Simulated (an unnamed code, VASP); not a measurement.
**ZrC: VASP beside the unnamed code**

File INCAR:

```
SYSTEM = ZrC
PREC = Accurate ; ENCUT = 600
EDIFF = 1E-7 ; ISMEAR = 0
SIGMA = 0.1 ; LREAL = .False.
LASPH = .True. ; NELM = 120
ALGO = Normal ; ISIF = 3
LWAVE = .False. ; LCHARG = .False.
GGA = CA ; IBRION = 2
NSW = 100 ; EDIFFG = -0.002
GGA_COMPAT = .False. ; NELMIN = 4
```

The input KPOINTS:

```
Automatic mesh
0
Gamma
  16 16 16
  0 0 0
```

The input POSCAR:

```
ZrC
1.0
    0.0000000000      2.3207451297      2.3207451297
    2.3207451297      0.0000000000      2.3207451297
    2.3207451297      2.3207451297      0.0000000000
Zr C
1 1
Direct
    0.5000000000      0.5000000000      0.5000000000
    0.0000000000      0.0000000000      0.0000000000
```

Input for the unnamed code:

```yaml
crystal:
  lattice:
    - [0.0, 2.3207451297, 2.3207451297]
    - [2.3207451297, 0.0, 2.3207451297]
    - [2.3207451297, 2.3207451297, 0.0]
  atoms:
    - { symbol: Zr, position: [0.5, 0.5, 0.5] }
    - { symbol: C, position: [0.0, 0.0, 0.0] }
basis:
  ecutwfc: 420
kpoints:
  mp_grid: { grid: [16, 16, 16] }
hamiltonian:
  xc: lda
  pseudopotentials: { kind: paw }
scf:
  occupations: { method: gaussian, width: 0.1 }
output:
  forces: true
  stress: true
  eigenvalues: true
relax:
  adjacent_minimum: "off"
  f_tol: 0.002
  max_steps: 80
  cell: { stress_tol: 0.02 }
```

Alike in both runs: task relaxation of cell and atoms; functional LDA; k mesh 16 × 16 × 16; occupations gaussian, width 0.1 eV; no spin polarisation.

|  | VASP | unnamed code |
| --- | --- | --- |
| version | VASP 6.6.1 | unnamed code |
| potentials or method | VASP PAW LDA potentials, release 64 (Zr_sv, C) | scalar-relativistic, plane waves, PAW |
| plane-wave cutoff (eV) | 600 | 420 |
| valence electrons in the cell | 16 | 16 |

VASP gave:

* gap on the k mesh at the Fermi level, each at its own relaxed structure (eV): none
* relaxed volume (Å³/atom): 12.53
* relaxed length of the cell vector where the two differ most in proportion (Å): 3.284

Problem. What did the unnamed code give for the same quantities?

Solution. gap on the k mesh at the Fermi level, each at its own relaxed structure (eV): none; relaxed volume (Å³/atom): 12.50; relaxed length of the cell vector where the two differ most in proportion (Å): 3.282.

LDA's correlation is that of Perdew and Zunger in VASP and of Perdew and Wang (1992) in the unnamed code. A gap of «none» marks a metal or a gap that the smearing closes.

Run times:

|  | VASP | unnamed code |
| --- | --- | --- |
| wall time | not given | 16 s |
| run on | 1 core | 1 thread |
| processor | Intel Xeon 8481C | Arm Neoverse N1 |
| launch command | `mpirun -np 1 vasp_std > vasp.out` | `dft run input.yaml --threads 1 --pin off --max-ram 3072MiB --backend cpu --events-out ev --progress --plain --runs-dir out` |

Each time is that of a single run on a shared host, so it is rough. The unnamed code's time covers its whole relaxation, of 3 steps. The unnamed code was a development build. These times show the scale of the cost.
